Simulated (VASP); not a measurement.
Write the native input for VASP 6.6.1 that does the following.

```
Task                   : single point
Functional             : LDA
Potentials or basis    : VASP PAW LDA potentials, release 64 (Cu)
Cutoff                 : 600 eV
k mesh                 : 20 × 20 × 20
Occupations            : gaussian, width 0.1 eV
Spin                   : no spin polarisation
Dipole correction      : no
Further INCAR settings : ALGO = Normal; EDIFF = 1e-06; NBANDS = 12
```

The structure of Cu lies in POSCAR:

```
Cu
1.0
    0.0000000000      1.7590291959      1.7590291959
    1.7590291959      0.0000000000      1.7590291959
    1.7590291959      1.7590291959      0.0000000000
Cu
1
Direct
    0.0000000000      0.0000000000      0.0000000000
```

These files were run (other wordings do the same):

INCAR

```
SYSTEM = Cu
ALGO = Normal
EDIFF = 1E-6
ENCUT = 600
GGA_COMPAT = .False.
ISIF = 2
ISMEAR = 0
LASPH = .True.
LCHARG = .True.
LELF = .True.
LREAL = .False.
LVHAR = .True.
LWAVE = .False.
NBANDS = 12
NELM = 120
PREC = Accurate
SIGMA = 0.1
```

KPOINTS

```
k-points
0
Gamma
  20 20 20
  0 0 0
```

Potentials or basis: VASP PAW LDA potentials, release 64 (Cu).

Run with:

```bash
$ cat potpaw_LDA.64/Cu/POTCAR > POTCAR
$ mpirun -np 1 vasp_std > vasp.out
```

It gave:

```yaml
Pressure: 1.0 GPa
Band_gap_on_the_k_mesh: zero (an odd number of electrons rules out a gap without spin polarisation)
```

It took 32 s on 1 thread of Intel(R) Xeon(R) Processor (Emerald Rapids) (shared host), peak memory 0.15 GiB.
